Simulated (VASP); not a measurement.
# Cd2S5 (P6/mmm) in VASP: single point with PBE

Aim: the single point of Cd2S5 with PBE.

All numbers are computed with VASP 6.6.1; they aren't measurements. Logs are shortened: lines on timing, memory, paths and dates and some standing lists are left out, and cuts for length are marked.

## (1) The cell of the first run

It takes space group P6/mmm (No. 191, hexagonal). Conventional cell: a = 8.336 Å, b = 8.336 Å, c = 4.239 Å, α = 90.00°, β = 90.00°, γ = 120.00°. Cd (site symmetry -6m2) has 3 S at 2.41 Å within 3.2 Å. S (site symmetry 6/mmm) has 2 S at 2.12 Å within 2.8 Å. Within 3.2 Å of S (site symmetry mmm) lie 2 Cd at 2.41 Å. Within 2.8 Å of S (site symmetry 6/mmm) lie 2 S at 2.12 Å.

The cell was generated, and may not be a known phase.

## (2) Single point, PBE

File INCAR:

```
PREC = Accurate
ENCUT = 500
EDIFF = 1E-6
ISMEAR = 0
SIGMA = 0.2
LREAL = False
LASPH = True
NELM = 120
ALGO = Normal
ISIF = 2
LWAVE = False
LCHARG = False
GGA = PE
NBANDS = 36
GGA_COMPAT = False
```

File KPOINTS:

```
Automatic mesh
0
Gamma
  3 3 3
```

File POSCAR:

```
Cd2S5
1.0
    8.3361940580      0.0000000000      0.0000000000
   -4.1680970290      7.2193558251      0.0000000000
    0.0000000000      0.0000000000      4.2389619843
Cd S
2 5
Direct
    0.3333333333      0.6666666667      0.0000000000
    0.6666666667      0.3333333333      0.0000000000
    0.0000000000      0.0000000000      0.0000000000
    0.5000000000      0.0000000000      0.0000000000
    0.0000000000      0.5000000000      0.0000000000
    0.5000000000      0.5000000000      0.0000000000
    0.0000000000      0.0000000000      0.5000000000
```

Potentials or basis: VASP PAW PBE potentials, release 64 (Cd, S).

Started as:

```sh
cat potpaw_PBE.64/Cd/POTCAR potpaw_PBE.64/S/POTCAR > POTCAR
mpirun -np 1 vasp_std > vasp.out
```

OUTCAR:

```text
PREC = Accurate
   ENCUT = 500
   EDIFF = 1E-6
   ISMEAR = 0
   LREAL = False
   LASPH = True
   NELM = 120
   ISIF = 2
   GGA = PE

 ion  position               nearest neighbor table
   1  0.333  0.667  0.000-   4 2.41   5 2.41   6 2.41
   2  0.667  0.333  0.000-   4 2.41   5 2.41   6 2.41
   3  0.000  0.000  0.000-   7 2.12   7 2.12
   4  0.500  0.000  0.000-   1 2.41   2 2.41
   5  0.000  0.500  0.000-   1 2.41   2 2.41
   6  0.500  0.500  0.000-   1 2.41   2 2.41
   7  0.000  0.000  0.500-   3 2.12   3 2.12

  LATTYP: Found a hexagonal cell.
 ALAT       =     8.3361940580
 C/A-ratio  =     0.5085008764

  Lattice vectors:

 A1 = (   8.3361940580,   0.0000000000,   0.0000000000)
 A2 = (  -4.1680970290,   7.2193558251,   0.0000000000)
 A3 = (   0.0000000000,   0.0000000000,   4.2389619843)

Analysis of symmetry for initial positions (statically):
=====================================================================
 Subroutine PRICEL returns:
 Original cell was already a primitive cell.

 Routine SETGRP: Setting up the symmetry group for a
 hexagonal supercell.

 Subroutine GETGRP returns: Found 24 space group operations
 (whereof 24 operations were pure point group operations)
 out of a pool of 24 trial point group operations.

The static configuration has the point symmetry D_6h.

Analysis of symmetry for dynamics (positions and initial velocities):
=====================================================================
 Subroutine PRICEL returns:
 Original cell was already a primitive cell.

 Routine SETGRP: Setting up the symmetry group for a
 hexagonal supercell.

 Subroutine GETGRP returns: Found 24 space group operations
 (whereof 24 operations were pure point group operations)
 out of a pool of 24 trial point group operations.

The dynamic configuration has the point symmetry D_6h.

 Subroutine INISYM returns: Found 24 space group operations
 (whereof 24 operations are pure point group operations),
 and found     1 'primitive' translations

----------------------------------------------------------------------------------------

                                     Primitive cell

  volume of cell :     255.1090

  direct lattice vectors                    reciprocal lattice vectors
     8.336194058  0.000000000  0.000000000     0.119958820  0.069258257  0.000000000
    -4.168097029  7.219355825  0.000000000     0.000000000  0.138516514  0.000000000
     0.000000000  0.000000000  4.238961984     0.000000000  0.000000000  0.235906810

  length of vectors
     8.336194058  8.336194058  4.238961984     0.138516514  0.138516514  0.235906810

  position of ions in fractional coordinates (direct lattice)
     0.333333333  0.666666667  0.000000000
     0.666666667  0.333333333  0.000000000
     0.000000000  0.000000000  0.000000000
     0.500000000  0.000000000  0.000000000
     1.000000000  0.500000000  0.000000000
     0.500000000  0.500000000  0.000000000
     0.000000000  0.000000000  0.500000000

  ion indices of the primitive-cell ions
   primitive index   ion index
                 1           1
                 2           2
                 3           3
                 4           4
                 5           5
                 6           6
                 7           7

----------------------------------------------------------------------------------------

 KPOINTS: Automatic mesh

Automatic generation of k-mesh.
 Grid dimensions read from file:
 generate k-points for:    3    3    3

 Generating k-lattice:

  Cartesian coordinates                     Fractional coordinates (reciprocal lattice)
     0.039986273  0.023086086  0.000000000     0.333333333 -0.000000000  0.000000000
     0.000000000  0.046172171  0.000000000     0.000000000  0.333333333  0.000000000
     0.000000000  0.000000000  0.078635603     0.000000000  0.000000000  0.333333333

  Length of vectors
     0.046172171  0.046172171  0.078635603

  Shift w.r.t. Gamma in fractional coordinates (k-lattice)
     0.000000000  0.000000000  0.000000000

 Subroutine IBZKPT returns following result:
 ===========================================

 Found      6 irreducible k-points:

 Following reciprocal coordinates:
            Coordinates               Weight
  0.000000  0.000000  0.000000      1.000000
  0.333333  0.000000  0.000000      6.000000
  0.333333  0.333333  0.000000      2.000000
  0.000000  0.000000  0.333333      2.000000
  0.333333  0.000000  0.333333     12.000000
  0.333333  0.333333  0.333333      4.000000
   k-points           NKPTS =      6   k-points in BZ     NKDIM =      6   number of bands    NBANDS=     36
   number of dos      NEDOS =    301   number of ions     NIONS =      7
   total plane-waves  NPLWV = 131072
   dimension x,y,z NGX =    64 NGY =   64 NGZ =   32
   dimension x,y,z NGXF=   128 NGYF=  128 NGZF=   64
   ions per type =               2   5
   NGX,Y,Z   is equivalent  to a cutoff of  12.76, 12.76, 12.55 a.u.
   NGXF,Y,Z  is equivalent  to a cutoff of  25.53, 25.53, 25.10 a.u.
 SYSTEM =  unknown system
   PREC   = accura    normal or accurate (medium, high low for compatibility)
   ISTART =      0    job   : 0-new  1-cont  2-samecut
   ICHARG =      2    charge: 1-file 2-atom 10-const
   ISPIN  =      1    spin polarized calculation?
   LNONCOLLINEAR =      F non collinear calculations
   LSORBIT =      F    spin-orbit coupling
   LASPH  =      T    aspherical Exc in radial PAW
   ENCUT  =  500.0 eV  36.75 Ry    6.06 a.u.  15.20 15.20  7.73*2*pi/ulx,y,z
   NELM   =    120;   NELMIN=  2; NELMDL= -5     # of ELM steps
   EDIFF  = 0.1E-05   stopping-criterion for ELM
   LREAL  =      F    real-space projection
   EDIFFG = 0.1E-04   stopping-criterion for IOM
   NSW    =      0    number of steps for IOM
   IBRION =     -1    ionic relax: 0-MD 1-quasi-New 2-CG
   NFREE  =      0    steps in history (QN), initial steepest desc. (CG)
   ISIF   =      2    stress and relaxation
   ISYM   =      2    0-nonsym 1-usesym 2-fastsym
   POTIM  = 0.5000    time-step for ionic-motion
   TEBEG  =    0.0;   TEEND  =   0.0 temperature during run
   PSTRESS=    0.0 pullay stress
   NELECT =      54.0000    total number of electrons
   NUPDOWN=      -1.0000    fix difference up-down
   EMIN   =  10.00;   EMAX   =-10.00  energy-range for DOS
   EFERMI =   0.00;   METHOD = LEGACY
   ISMEAR =     0;   SIGMA  =   0.20  broadening in eV -4-tet -1-fermi 0-gaus
   EFERMI_NEDOS =   21; number of points for ismear=-14 and -15
   IALGO  =     38    algorithm
   IMIX   =      4    mixing-type and parameters
     AMIX     =   0.40;   BMIX     =  1.00
     AMIX_MAG =   1.60;   BMIX_MAG =  1.00
  volume/ion in A,a.u.               =      36.44       245.94
  Fermi-wavevector in a.u.,A,eV,Ry     =   0.975658  1.843726 12.951495  0.951908
  Thomas-Fermi vector in A             =   2.106215
   LORBIT       =      0    0 simple, 1 ext, 2 COOP (PROOUT), +10 PAW based schemes
   GGA     = PE    functional components
   LHFCALC =     F    Hartree Fock is set to
   AEXX    =    0.0000 exact exchange contribution
   IVDW    =     0    specifies the selected vdW correction
   LEPSILON=     F    determine dielectric tensor
   LRPA    =     F    only Hartree local field effects (RPA)
 non-spin polarized calculation
 Gauss-broadening in eV      SIGMA  =   0.20
  energy-cutoff  :      500.00
  volume of cell :      255.11
 maximum number of plane-waves:      6525
 NGX is ok and might be reduce to    64

 number of electron      54.0000008 magnetization

 Free energy of the ion-electron system (eV)
  ---------------------------------------------------
  ext. energy  EPLUGINS =         0.00000000
  ---------------------------------------------------
  free energy    TOTEN  =       -18.61456921 eV

  energy without entropy =      -18.35591590  energy(sigma->0) =      -18.48524256

 E-fermi :  -1.0893     XC(G=0):  -7.1158

 val. band max:       -1.1044869259   @ k =   0.3333   0.0000   0.0000
 cond. band min:      -1.0525166761   @ k =   0.0000   0.0000   0.0000
 fundamental gap:      0.0519702499
 Fermi energy:        -1.0892759068

 k-point     1 :       0.0000    0.0000    0.0000
  band No.  band energies     occupation
      1     -15.8337      2.00000
      2     -12.7282      2.00000
      3     -12.4416      2.00000
      4     -12.4416      2.00000
      5      -9.2416      2.00000
      6      -9.2416      2.00000
[... 28 lines left out ...]
     35       5.0802      0.00000
     36       6.5476      0.00000

 k-point     2 :       0.3333    0.0000    0.0000
  band No.  band energies     occupation
      1     -15.8334      2.00000
      2     -12.6719      2.00000
      3     -12.5059      2.00000
      4     -12.4419      2.00000
      5      -9.2246      2.00000
      6      -9.2147      2.00000
[... 28 lines left out ...]
     35       5.8617      0.00000
     36       6.2083      0.00000

 k-point     3 :       0.3333    0.3333    0.0000
  band No.  band energies     occupation
      1     -15.8333      2.00000
      2     -12.5911      2.00000
      3     -12.5911      2.00000
      4     -12.4416      2.00000
      5      -9.2075      2.00000
      6      -9.1956      2.00000
[... 28 lines left out ...]
     35       6.1447      0.00000
     36       6.1447      0.00000

 k-point     4 :       0.0000    0.0000    0.3333
  band No.  band energies     occupation
      1     -14.9864      2.00000
      2     -12.6735      2.00000
      3     -12.4664      2.00000
      4     -12.3881      2.00000
      5     -12.3881      2.00000
      6      -9.2375      2.00000
[... 28 lines left out ...]
     35       5.1426      0.00000
     36       5.8355      0.00000

 k-point     5 :       0.3333    0.0000    0.3333
  band No.  band energies     occupation
      1     -14.9860      2.00000
      2     -12.6156      2.00000
      3     -12.4743      2.00000
      4     -12.4459      2.00000
      5     -12.3884      2.00000
      6      -9.2208      2.00000
[... 28 lines left out ...]
     35       5.7657      0.00000
     36       5.8914      0.00000

 k-point     6 :       0.3333    0.3333    0.3333
  band No.  band energies     occupation
      1     -14.9858      2.00000
      2     -12.5335      2.00000
      3     -12.5335      2.00000
      4     -12.4760      2.00000
      5     -12.3853      2.00000
      6      -9.2040      2.00000
[... 28 lines left out ...]
     35       5.6797      0.00000
     36       6.8118      0.00000

------------------------ aborting loop because EDIFF is reached ----------------------------------------

  FORCE on cell =-STRESS in cart. coord.  units (eV):
  Direction    XX          YY          ZZ          XY          YZ          ZX
  --------------------------------------------------------------------------------------
  -------------------------------------------------------------------------------------
  Total        0.3979165      0.3979165     -0.2302717      0.0000000      0.0000000      0.0000000
  in kB        2.4990605      2.4990605     -1.4461899      0.0000000      0.0000000      0.0000000
  external PRESSURE =       1.1839770 kB  Pullay stress =       0.0000000 kB

 VOLUME and BASIS-vectors are now :
 -----------------------------------------------------------------------------
  energy-cutoff  :      500.00
  volume of cell :      255.11
      direct lattice vectors                 reciprocal lattice vectors
     8.336194058  0.000000000  0.000000000     0.119958820  0.069258257  0.000000000
    -4.168097029  7.219355825  0.000000000     0.000000000  0.138516514  0.000000000
     0.000000000  0.000000000  4.238961984     0.000000000  0.000000000  0.235906810

 POSITION                                       TOTAL-FORCE (eV/Angst)
 -----------------------------------------------------------------------------------
     -0.00000      4.81290      0.00000         0.000000     -0.000000      0.000000
      4.16810      2.40645      0.00000        -0.000000     -0.000000     -0.000000
      0.00000      0.00000      0.00000         0.000000      0.000000      0.000000
      4.16810      0.00000      0.00000         0.000000      0.000000      0.000000
     -2.08405      3.60968      0.00000         0.000000      0.000000      0.000000
      2.08405      3.60968      0.00000         0.000000      0.000000      0.000000
      0.00000      0.00000      2.11948         0.000000      0.000000      0.000000
 -----------------------------------------------------------------------------------
    total drift:                               -0.000000      0.000000      0.000000

  FREE ENERGIE OF THE ION-ELECTRON SYSTEM (eV)
  ---------------------------------------------------
  free  energy   TOTEN  =       -18.6145692098 eV

  energy  without entropy=      -18.3559159044  energy(sigma->0) =      -18.48524256
```

It took 94 s on 1 thread of Intel Xeon (Emerald Rapids), shared host; peak memory 0.35 GiB.

Results:

```yaml
Free_energy: -18.6146 eV
Pressure: 0.1 GPa
Band_gap_on_the_k_mesh: zero (bands 27 and 28 overlap by 0.23 eV)
```

Caveat: the k points lie up to 0.49 Å⁻¹ apart; semilocal functionals underestimate gaps, and a narrow one can read as zero.

The gap in the log of VASP goes by the Fermi energy; the results here count the filled bands.